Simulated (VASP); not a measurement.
Write the native input for VASP 6.6.1 that does the following.

```
Task                   : single point
Functional             : PBE
Potentials or basis    : VASP PAW PBE potentials, release 64 (B, N, O)
Cutoff                 : 520 eV
k mesh                 : 1 × 1 × 1, shifted
Occupations            : fermi-dirac, width 0.01 eV
Spin                   : no spin polarisation
Dipole correction      : no
Further INCAR settings : LREAL = Auto; ALGO = Normal; EDIFF = 1e-06; NBANDS = 99
```

The structure of B18N18O (a cell with a defect) lies in POSCAR:

```
B18N18O
1.0
    7.4650312800      0.0000000000      0.0000000000
   -3.7325156400      6.4649067300      0.0000000000
    0.0000000000      0.0000000000      6.4954828800
B N O
18 18 1
Direct
   -0.0643625542      0.2228862782      0.2376369900
    0.4003940600      0.1095977142      0.7601804348
   -0.0648237822      0.5564655687      0.2408498381
    0.4006042854      0.4430088661      0.7693472668
   -0.0647965876      0.8885732215      0.2427722510
    0.4003367114      0.7760374913      0.7625908792
    0.2643021077      0.2138553668      0.2265291168
    0.7336150846      0.1094954699      0.7528688922
    0.2642980934      0.5604832601      0.2218569468
    0.7339272524      0.4431306003      0.7626404521
    0.2694231274      0.8895523540      0.2432050133
    0.7339443700      0.7761316922      0.7643856649
    0.6048678181      0.2246163882      0.2414639572
    1.0672901923      0.1093567208      0.7605725535
    0.6063283450      0.5581536054      0.2716604805
    1.0672749036      0.4431548852      0.7619767601
    0.6047265592      0.8902174835      0.2392188585
    1.0672431382      0.7762291414      0.7560979054
    0.2891297863      0.2194444652      0.7731893214
    0.0459901748      0.1111253464      0.2390935406
    0.2889937679      0.5538480522      0.7784311180
    0.0459730526      0.4459280111      0.2326730788
    0.2898711268      0.8869875838      0.7547137127
    0.0476627174      0.7791803054      0.2465464123
    0.6229696900      0.2204529871      0.7550993653
    0.3808675415      0.1119392793      0.2395828037
    0.6240733039      0.5542194419      0.7764131002
    0.3741097664      0.4423301247      0.2150135757
    0.6229530287      0.8868932282      0.7573572421
    0.3806755619      0.7797628350      0.2365305287
    0.9565244126      0.2203748731      0.7546247278
    0.7141148495      0.1127753316      0.2414220819
    0.9565443863      0.5537425596      0.7560832798
    0.7162507879      0.4450056467      0.2431945445
    0.9564764730      0.8868731197      0.7566338163
    0.7161505407      0.7819139875      0.2396306832
    0.4519216476      0.4821084248      0.4390800580
```

These files were run (other wordings do the same):

INCAR

```
  PREC = Accurate
  ENCUT = 520
  EDIFF = 1E-6
  ISMEAR = -1
  SIGMA = 0.01
  LREAL = Auto
  LASPH = T
  NELM = 120
  ALGO = Normal
  ISIF = 2
  LWAVE = F
  LCHARG = F
  GGA = PE
  NBANDS = 99
  GGA_COMPAT = F
```

KPOINTS

```
Automatic mesh
0
Gamma
  1 1 1
  0.25 0.25 0.25
```

Potentials or basis: VASP PAW PBE potentials, release 64 (B, N, O).

The run is started by

```sh
$ cat potpaw_PBE.64/B/POTCAR potpaw_PBE.64/N/POTCAR potpaw_PBE.64/O/POTCAR > POTCAR
$ mpirun -np 1 vasp_std > vasp.out
```

It gave:

The pressure is 11.1 GPa and the largest force is 0.315 eV/Å. The band gap on the k mesh is 3.47 eV.

Wall time 8.1 min on 1 thread of Intel(R) Xeon(R) Processor (Emerald Rapids) (shared host), peak memory 0.44 GiB.
